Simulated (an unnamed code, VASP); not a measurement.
# TiO2 in VASP and in the unnamed code

```xyz
12
Lattice="-2.9933 3.2507 3.2507 2.9933 -3.2507 3.2507 2.9933 3.2507 -3.2507" Properties=species:S:1:pos:R:3 pbc="T T T"
Ti    2.9933    1.6253    1.6254
Ti    0.0000    1.6253    1.6253
Ti    1.4966    1.6253   -1.6253
Ti    1.4966   -1.6253    1.6253
O     1.4967    1.6253    0.3586
O     2.9933    2.8921   -1.6254
O     4.4899    1.6253    0.3586
O     0.0000    3.6093    1.6253
O     2.9933   -0.3586    1.6254
O     0.0000    0.3586    4.8760
O    -1.4966    1.6253    2.8921
O     1.4966    1.6253    2.8921
```

Alike in both runs: task single point; functional r2SCAN; k mesh 6 × 6 × 6; occupations gaussian, width 0.05 eV; no spin polarisation; Hubbard terms Ti d U = 4.0 eV.

```csv
,VASP,unnamed code
version,VASP 6.6.1,unnamed code
potentials or method,"VASP PAW PBE potentials, release 64 (Ti_sv, O)","scalar-relativistic, plane waves, PAW"
plane-wave cutoff (eV),520,500
valence electrons in the cell,96,96
```

|  | VASP | unnamed code | unnamed code less VASP |
| --- | --- | --- | --- |
| gap on the k mesh at the Fermi level (eV) | 2.78 | 2.70 | -0.084 |
| least direct gap on the mesh (eV) | 2.78 | 2.73 | -0.050 |
| pressure (GPa) | 4.8 | 0.0 | -4.84 |
| traceless stress, the component that is largest in VASP (GPa) | 0.70 | -0.01 | -0.717 |
| rms of the force components (eV/Å) | 0.066 | 0.001 | -0.0652 |

VASP's potentials were made for PBE, not for r2SCAN. The programs project onto different local orbitals, so the same U acts differently, and such runs can settle in different states. Atom by atom the forces differ by 0.066 eV/Å (rms over components). The unnamed code's warnings: structure snapped to symmetry.

How long it took:

|  | VASP | unnamed code |
| --- | --- | --- |
| wall time | not given | 15 s |
| run on | 1 core | 2 threads |
| processor | virtual AMD Turin | Intel Xeon Platinum 8488C (Sapphire Rapids) |
| launch command | `mpirun -np 1 vasp_std > vasp.out` | `dft run input.yaml --threads 2 --pin off --max-ram 5120MiB --backend cpu --events-out ev --progress --plain --runs-dir out` |

Each run was timed once on a host shared with other jobs, which can slow it. A time includes anything else that the run computed. The unnamed code was a development build. These times show the scale of the cost.
